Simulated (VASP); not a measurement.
Here is a VASP 6.6.1 calculation.

INCAR

```
SYSTEM = In3BiN2
ALGO = Normal ; EDIFF = 1E-6
ENCUT = 600 ; GGA = PE
GGA_COMPAT = .False. ; ISIF = 2
ISMEAR = 0 ; LASPH = .True.
LCHARG = .False. ; LREAL = .False.
LWAVE = .False. ; NBANDS = 41
NELM = 120 ; PREC = Accurate
SIGMA = 0.15
```

KPOINTS

```
k-points
0
Gamma
  3 3 3
  0 0 0
```

POSCAR

```
In3BiN2
1.0
    6.3473415563     -0.0000000031      0.0000000000
   -3.1736707754      5.4969590358      0.0000000000
    0.0000000000      0.0000000000      3.3328387101
In Bi N
3 1 2
Direct
    0.0000000000      0.5000000000      0.9603231025
    0.5000000000      0.0000000000      0.9603231025
    0.5000000000      0.5000000000      0.9603231025
    0.0000000000      0.0000000000      0.1675536072
    0.6666666667      0.3333333333      0.5607359977
    0.3333333333      0.6666666667      0.5607359977
```

Potentials or basis: VASP PAW PBE potentials, release 64 (In_d, Bi_d, N).

Launch:

```bash
$ cat potpaw_PBE.64/In_d/POTCAR potpaw_PBE.64/Bi_d/POTCAR potpaw_PBE.64/N/POTCAR > POTCAR
$ mpirun -np 1 vasp_std > vasp.out
```

Problem. Estimate the pressure.

Solution. 0.0 GPa.

Problem. What does it give for the band gap on the k mesh?

Solution. Zero (bands 32 and 33 overlap by 0.20 eV).

Problem. Estimate the largest force.

Solution. 0.041 eV/Å.

Forces on the atoms (eV/Å):
```
In   0.000  0.000  0.041
In   0.000  0.000  0.041
In   0.000  0.000  0.041
Bi   0.000  0.000 -0.041
N    0.000  0.000 -0.040
N    0.000  0.000 -0.040
```

Caveat: the k points lie up to 0.63 Å⁻¹ apart; spin-orbit coupling is left out, which moves the levels of the heavy elements.

The PBE single point behind this (6 atoms in its input) took 71 s (wall time) on one MPI rank of Intel Xeon 8481C. The host was shared, so the time is rough.
